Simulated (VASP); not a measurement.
# MgSi3 (I4/mmm) in VASP: single point with PBEsol

Aim: the single point of MgSi3 with PBEsol.

All numbers are computed with VASP 6.6.1; they aren't measurements. Logs are shortened: lines on timing, memory, paths and dates and some standing lists are left out, and cuts for length are marked.

### 1 The cell of the first run

The structure is tetragonal, space group I4/mmm (No. 139). Conventional cell: a = 3.888 Å, b = 3.888 Å, c = 8.164 Å, α = 90.00°, β = 90.00°, γ = 90.00°. Within 3.6 Å of Mg (site symmetry 4/mmm) lie 12 Si at 2.75 to 2.82 Å. Within 3.6 Å of Si (site symmetry 4/mmm) lie 4 Mg at 2.75 Å and 8 Si at 2.82 Å. Si (site symmetry -4m2) has 8 Si at 2.75 to 2.82 Å and 4 Mg at 2.82 Å within 3.6 Å.

### 2 Single point, PBEsol

The input, INCAR:

```
  PREC = Accurate
  ENCUT = 600
  EDIFF = 1E-6
  ISMEAR = 0
  SIGMA = 0.1
  LREAL = F
  LASPH = T
  NELM = 120
  ALGO = Normal
  ISIF = 2
  LWAVE = F
  LCHARG = T
  GGA = PS
  LELF = T
  LVHAR = T
  NBANDS = 15
  GGA_COMPAT = F
```

The input, KPOINTS:

```
Automatic mesh
0
Gamma
  8 8 8
```

The input, POSCAR:

```
MgSi3
1.0
   -1.9442401036      1.9442401036      4.0818629056
    1.9442401036     -1.9442401036      4.0818629056
    1.9442401036      1.9442401036     -4.0818629056
Mg Si
1 3
Direct
    0.0000000000      0.0000000000      0.0000000000
    0.5000000000      0.5000000000      0.0000000000
    0.2500000000      0.7500000000      0.5000000000
    0.7500000000      0.2500000000      0.5000000000
```

Potentials or basis: VASP PAW PBE potentials, release 64 (Mg, Si).

On the command line:

```bash
$ cat potpaw_PBE.64/Mg/POTCAR potpaw_PBE.64/Si/POTCAR > POTCAR
$ mpirun -np 1 vasp_std > vasp.out
```

OUTCAR:

```text
PREC = Accurate
   ENCUT = 600
   EDIFF = 1E-6
   ISMEAR = 0
   LREAL = F
   LASPH = T
   NELM = 120
   ISIF = 2
   GGA = PS

 ion  position               nearest neighbor table
   1  0.000  0.000  0.000-   2 2.75   2 2.75   2 2.75   2 2.75   4 2.82   3 2.82   4 2.82   3 2.82
                             4 2.82   4 2.82   3 2.82   3 2.82
   2  0.500  0.500  0.000-   1 2.75   1 2.75   1 2.75   1 2.75   4 2.82   3 2.82   4 2.82   4 2.82
                             3 2.82   3 2.82   4 2.82   3 2.82
   3  0.250  0.750  0.500-   4 2.75   4 2.75   4 2.75   4 2.75   2 2.82   1 2.82   2 2.82   2 2.82
                             1 2.82   1 2.82   2 2.82   1 2.82
   4  0.750  0.250  0.500-   3 2.75   3 2.75   3 2.75   3 2.75   2 2.82   1 2.82   2 2.82   1 2.82
                             2 2.82   2 2.82   1 2.82   1 2.82

  LATTYP: Found a body centered tetragonal cell.
 ALAT       =     3.8884802072
 C/A-ratio  =     2.0994644119

  Lattice vectors:

 A1 = (  -1.9442401036,   1.9442401036,   4.0818629056)
 A2 = (   1.9442401036,  -1.9442401036,   4.0818629056)
 A3 = (   1.9442401036,   1.9442401036,  -4.0818629056)

Analysis of symmetry for initial positions (statically):
=====================================================================
 Subroutine PRICEL returns:
 Original cell was already a primitive cell.

 Routine SETGRP: Setting up the symmetry group for a
 body centered tetragonal supercell.

 Subroutine GETGRP returns: Found 16 space group operations
 (whereof 16 operations were pure point group operations)
 out of a pool of 16 trial point group operations.

The static configuration has the point symmetry D_4h.

Analysis of symmetry for dynamics (positions and initial velocities):
=====================================================================
 Subroutine PRICEL returns:
 Original cell was already a primitive cell.

 Routine SETGRP: Setting up the symmetry group for a
 body centered tetragonal supercell.

 Subroutine GETGRP returns: Found 16 space group operations
 (whereof 16 operations were pure point group operations)
 out of a pool of 16 trial point group operations.

The dynamic configuration has the point symmetry D_4h.

 Subroutine INISYM returns: Found 16 space group operations
 (whereof 16 operations are pure point group operations),
 and found     1 'primitive' translations

----------------------------------------------------------------------------------------

                                     Primitive cell

  volume of cell :      61.7189

  direct lattice vectors                    reciprocal lattice vectors
    -1.944240104  1.944240104  4.081862906     0.000000000  0.257169883  0.122493090
     1.944240104 -1.944240104  4.081862906     0.257169883  0.000000000  0.122493090
     1.944240104  1.944240104 -4.081862906     0.257169883  0.257169883  0.000000000

  length of vectors
     4.921559097  4.921559097  4.921559097     0.284852428  0.284852428  0.363693136

  position of ions in fractional coordinates (direct lattice)
     0.000000000  0.000000000  0.000000000
     0.500000000  0.500000000  0.000000000
     0.250000000  0.750000000  0.500000000
     0.750000000  0.250000000  0.500000000

  ion indices of the primitive-cell ions
   primitive index   ion index
                 1           1
                 2           2
                 3           3
                 4           4

----------------------------------------------------------------------------------------

 KPOINTS: Automatic mesh

Automatic generation of k-mesh.
 Grid dimensions read from file:
 generate k-points for:    8    8    8

 Generating k-lattice:

  Cartesian coordinates                     Fractional coordinates (reciprocal lattice)
     0.000000000  0.032146235  0.015311636     0.125000000  0.000000000 -0.000000000
     0.032146235  0.000000000  0.015311636     0.000000000  0.125000000 -0.000000000
     0.032146235  0.032146235  0.000000000     0.000000000  0.000000000  0.125000000

  Length of vectors
     0.035606554  0.035606554  0.045461642

  Shift w.r.t. Gamma in fractional coordinates (k-lattice)
     0.000000000  0.000000000  0.000000000

 Subroutine IBZKPT returns following result:
 ===========================================

 Found     59 irreducible k-points:

 Following reciprocal coordinates:
            Coordinates               Weight
  0.000000  0.000000  0.000000      1.000000
  0.125000  0.000000  0.000000      8.000000
  0.250000  0.000000  0.000000      8.000000
  0.375000 -0.000000  0.000000      8.000000
  0.500000  0.000000  0.000000      4.000000
  0.125000  0.125000  0.000000      8.000000
[... 16 lines left out ...]
  0.250000  0.125000  0.125000     16.000000
  0.375000  0.125000  0.125000      8.000000
 [... further k-points ...]
   k-points           NKPTS =     59   k-points in BZ     NKDIM =     59   number of bands    NBANDS=     15
   number of dos      NEDOS =    301   number of ions     NIONS =      4
   total plane-waves  NPLWV =  64000
   dimension x,y,z NGX =    40 NGY =   40 NGZ =   40
   dimension x,y,z NGXF=    80 NGYF=   80 NGZF=   80
   ions per type =               1   3
   NGX,Y,Z   is equivalent  to a cutoff of  13.51, 13.51, 13.51 a.u.
   NGXF,Y,Z  is equivalent  to a cutoff of  27.02, 27.02, 27.02 a.u.
 SYSTEM =  unknown system
   PREC   = accura    normal or accurate (medium, high low for compatibility)
   ISTART =      0    job   : 0-new  1-cont  2-samecut
   ICHARG =      2    charge: 1-file 2-atom 10-const
   ISPIN  =      1    spin polarized calculation?
   LNONCOLLINEAR =      F non collinear calculations
   LSORBIT =      F    spin-orbit coupling
   LASPH  =      T    aspherical Exc in radial PAW
   ENCUT  =  600.0 eV  44.10 Ry    6.64 a.u.   9.83  9.83  9.83*2*pi/ulx,y,z
   NELM   =    120;   NELMIN=  2; NELMDL= -5     # of ELM steps
   EDIFF  = 0.1E-05   stopping-criterion for ELM
   LREAL  =      F    real-space projection
[... 7 lines left out ...]
   TEBEG  =    0.0;   TEEND  =   0.0 temperature during run
   PSTRESS=    0.0 pullay stress
   NELECT =      14.0000    total number of electrons
   NUPDOWN=      -1.0000    fix difference up-down
   EMIN   =  10.00;   EMAX   =-10.00  energy-range for DOS
   EFERMI =   0.00;   METHOD = LEGACY
   ISMEAR =     0;   SIGMA  =   0.10  broadening in eV -4-tet -1-fermi 0-gaus
   EFERMI_NEDOS =   21; number of points for ismear=-14 and -15
   IALGO  =     38    algorithm
   IMIX   =      4    mixing-type and parameters
     AMIX     =   0.40;   BMIX     =  1.00
     AMIX_MAG =   1.60;   BMIX_MAG =  1.00
  volume/ion in A,a.u.               =      15.43       104.12
  Fermi-wavevector in a.u.,A,eV,Ry     =   0.998416  1.886732 13.562751  0.996834
  Thomas-Fermi vector in A             =   2.130638
   LORBIT       =      0    0 simple, 1 ext, 2 COOP (PROOUT), +10 PAW based schemes
   GGA     = PS    functional components
   LHFCALC =     F    Hartree Fock is set to
   AEXX    =    0.0000 exact exchange contribution
   IVDW    =     0    specifies the selected vdW correction
   LEPSILON=     F    determine dielectric tensor
   LRPA    =     F    only Hartree local field effects (RPA)
 non-spin polarized calculation
 Gauss-broadening in eV      SIGMA  =   0.10
  energy-cutoff  :      600.00
  volume of cell :       61.72
 maximum number of plane-waves:      2074
   NGX = 19   NGY = 19   NGZ = 19

 number of electron      14.0000000 magnetization

 Free energy of the ion-electron system (eV)
  ---------------------------------------------------
  ext. energy  EPLUGINS =         0.00000000
  ---------------------------------------------------
  free energy    TOTEN  =       -18.03825362 eV

  energy without entropy =      -18.03399513  energy(sigma->0) =      -18.03612438

 E-fermi :   8.2251     XC(G=0): -10.7022

 val. band max:        8.2001734240   @ k =  -0.2500  -0.2500   0.2500
 cond. band min:       8.2286512928   @ k =  -0.1250  -0.2500   0.1250
 fundamental gap:      0.0284778688
 Fermi energy:         8.2250680210

 k-point     1 :       0.0000    0.0000    0.0000
  band No.  band energies     occupation
      1      -4.8305      2.00000
      2       3.4879      2.00000
      3       3.6091      2.00000
      4       5.4846      2.00000
      5       5.5259      2.00000
      6       5.5259      2.00000
      7       6.9599      2.00000
      8       6.9599      2.00000
      9       7.4254      2.00000
     10       8.4319      0.00344
     11      10.4490      0.00000
     12      13.2173      0.00000
     13      13.2173      0.00000
     14      13.5677      0.00000
     15      17.4933      0.00000

 k-point     2 :       0.1250    0.0000    0.0000
  band No.  band energies     occupation
      1      -4.6519      2.00000
      2       2.6349      2.00000
      3       3.6991      2.00000
      4       4.5008      2.00000
      5       5.5402      2.00000
      6       5.8399      2.00000
      7       6.6040      2.00000
      8       7.2260      2.00000
      9       8.6430      0.00000
     10       9.2779      0.00000
     11      11.3680      0.00000
     12      11.4278      0.00000
     13      12.5435      0.00000
     14      15.6847      0.00000
     15      17.8082      0.00000

 k-point     3 :       0.2500    0.0000    0.0000
  band No.  band energies     occupation
      1      -4.1205      2.00000
      2       1.3292      2.00000
      3       2.4934      2.00000
      4       4.0861      2.00000
      5       5.6737      2.00000
      6       6.4543      2.00000
      7       7.0697      2.00000
      8       7.8065      2.00000
      9       9.5394      0.00000
     10       9.9874      0.00000
     11      11.2359      0.00000
     12      11.4927      0.00000
     13      13.5839      0.00000
     14      15.7526      0.00000
     15      15.7558      0.00000

 k-point     4 :       0.3750   -0.0000    0.0000
  band No.  band energies     occupation
      1      -3.2577      2.00000
      2      -0.3771      2.00000
      3       2.1805      2.00000
      4       3.3141      2.00000
      5       6.0010      2.00000
      6       7.3930      2.00000
      7       7.7815      2.00000
      8       8.2357      0.88085
      9       9.3093      0.00000
     10       9.8506      0.00000
     11      11.7964      0.00000
     12      12.6399      0.00000
     13      13.6984      0.00000
     14      13.7773      0.00000
     15      15.4500      0.00000
[... 307 lines left out ...]
 k-point    22 :       0.1250    0.1250    0.1250
  band No.  band energies     occupation
      1      -3.5436      2.00000
      2       1.7060      2.00000
      3       1.9433      2.00000
      4       3.6628      2.00000
      5       4.3936      2.00000
      6       4.4825      2.00000
      7       6.6477      2.00000
      8       7.9793      1.99949
      9      10.6656      0.00000
     10      11.9770      0.00000
     11      12.6071      0.00000
     12      12.6682      0.00000
     13      14.5844      0.00000
     14      14.7571      0.00000
     15      16.2010      0.00000

 k-point    23 :       0.2500    0.1250    0.1250
  band No.  band energies     occupation
      1      -2.6869      2.00000
      2       0.1504      2.00000
      3       1.9583      2.00000
      4       3.5128      2.00000
      5       3.6439      2.00000
      6       4.7164      2.00000
      7       6.5479      2.00000
      8       9.4115      0.00000
      9      10.1364      0.00000
     10      11.5883      0.00000
     11      12.9037      0.00000
     12      14.0200      0.00000
     13      14.2570      0.00000
     14      15.4481      0.00000
     15      16.0207      0.00000

 k-point    24 :       0.3750    0.1250    0.1250
  band No.  band energies     occupation
      1      -1.8119      2.00000
      2      -1.0184      2.00000
      3       2.0688      2.00000
      4       3.2218      2.00000
      5       3.7328      2.00000
      6       4.3757      2.00000
      7       7.3754      2.00000
      8       8.6770      0.00000
      9      11.2735      0.00000
     10      11.4450      0.00000
     11      12.3694      0.00000
     12      12.8684      0.00000
     13      15.2375      0.00000
     14      15.7033      0.00000
     15      17.1943      0.00000

 [... further k-points ...]

------------------------ aborting loop because EDIFF is reached ----------------------------------------

  FORCE on cell =-STRESS in cart. coord.  units (eV):
  Direction    XX          YY          ZZ          XY          YZ          ZX
  --------------------------------------------------------------------------------------
  -------------------------------------------------------------------------------------
  Total        0.1148709      0.1148709      0.1376750      0.0000000      0.0000000      0.0000000
  in kB        2.9819651      2.9819651      3.5739425      0.0000000      0.0000000      0.0000000
  external PRESSURE =       3.1792909 kB  Pullay stress =       0.0000000 kB

 VOLUME and BASIS-vectors are now :
 -----------------------------------------------------------------------------
  energy-cutoff  :      600.00
  volume of cell :       61.72
      direct lattice vectors                 reciprocal lattice vectors
    -1.944240104  1.944240104  4.081862906     0.000000000  0.257169883  0.122493090
     1.944240104 -1.944240104  4.081862906     0.257169883  0.000000000  0.122493090
     1.944240104  1.944240104 -4.081862906     0.257169883  0.257169883  0.000000000

 POSITION                                       TOTAL-FORCE (eV/Angst)
 -----------------------------------------------------------------------------------
      0.00000      0.00000      0.00000        -0.000000     -0.000000      0.000000
      0.00000      0.00000      4.08186        -0.000000     -0.000000      0.000000
      1.94424      0.00000      2.04093        -0.000000      0.000000      0.000000
      0.00000      1.94424      2.04093         0.000000      0.000000     -0.000000
 -----------------------------------------------------------------------------------
    total drift:                                0.000000     -0.000000     -0.000000

  FREE ENERGIE OF THE ION-ELECTRON SYSTEM (eV)
  ---------------------------------------------------
  free  energy   TOTEN  =       -18.0382536232 eV

  energy  without entropy=      -18.0339951311  energy(sigma->0) =      -18.03612438
```

Run time: 89 s. Hardware: 1 thread of Intel Xeon 8481C, shared host; peak memory 0.26 GiB.

What came out:

```yaml
Free_energy: -18.0383 eV
Pressure: 0.3 GPa
Band_gap_on_the_k_mesh: zero (bands 7 and 8 overlap by 4.43 eV)
```

Caveat: the PAW data sets were made with another functional, which shifts forces and pressure a little.

The gap in the log of VASP goes by the Fermi energy; the results here count the filled bands.